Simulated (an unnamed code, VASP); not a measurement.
One calculation of PbSe, two programs

```
Pb Se
1.0
     0.00000    3.44088    3.44088
     3.44088    0.00000    3.44088
     3.44088    3.44088    0.00000
Pb Se
1 1
Direct
  0.25000 0.25000 0.25000
  0.00000 0.00000 0.00000
```

Change from the starting cell: species swapped into the CuS type (F-43m, No. 216).

Alike in both runs: functional PBE; k mesh 6 × 6 × 6; occupations gaussian, width 0.1 eV; no spin polarisation.

The unnamed code relaxed the structure, and its values are those at the end. VASP's run is a single point on that final structure, the one shown.

|  | VASP | unnamed code |
| --- | --- | --- |
| version | VASP 6.6.1 | unnamed code |
| potentials or method | VASP PAW PBE potentials, release 64 (Pb_d, Se) | scalar-relativistic, plane waves, PAW |
| plane-wave cutoff (eV) | 520 | 420 |
| valence electrons in the cell | 20 | 30 |

The unnamed code gave:

| Property | Result |
| --- | --- |
| gap on the k mesh at the Fermi level (eV) | 0.78 |
| least direct gap on the mesh (eV) | 1.16 |
| pressure (GPa) | 0.2 |

Q: Estimate VASP's values.

A: gap on the k mesh at the Fermi level (eV): 0.78; least direct gap on the mesh (eV): 1.17; pressure (GPa): 0.2.

The functional is the same, so the differences come from potentials, cutoffs and numerics. VASP's potentials hold 20 valence electrons a cell and the unnamed code's 30, so a difference there can come from the potentials and not from the codes.

Spin-orbit coupling is off throughout.

Cost of the runs:

|  | unnamed code | VASP |
| --- | --- | --- |
| wall time | 12 s | not given |
| run on | 1 thread | 1 core |
| processor | Arm Neoverse V2 | Intel Xeon Platinum 8259CL (Skylake/Cascade Lake) |
| launch command | `dft run input.yaml --threads 1 --pin off --max-ram 2048MiB --backend cpu --events-out ev --progress --plain --runs-dir out` | `mpirun -np 1 vasp_std > vasp.out` |

Each time is that of a single run on a shared host, so it is rough. The unnamed code's time covers its whole relaxation, of 6 steps. The unnamed code was a development build.
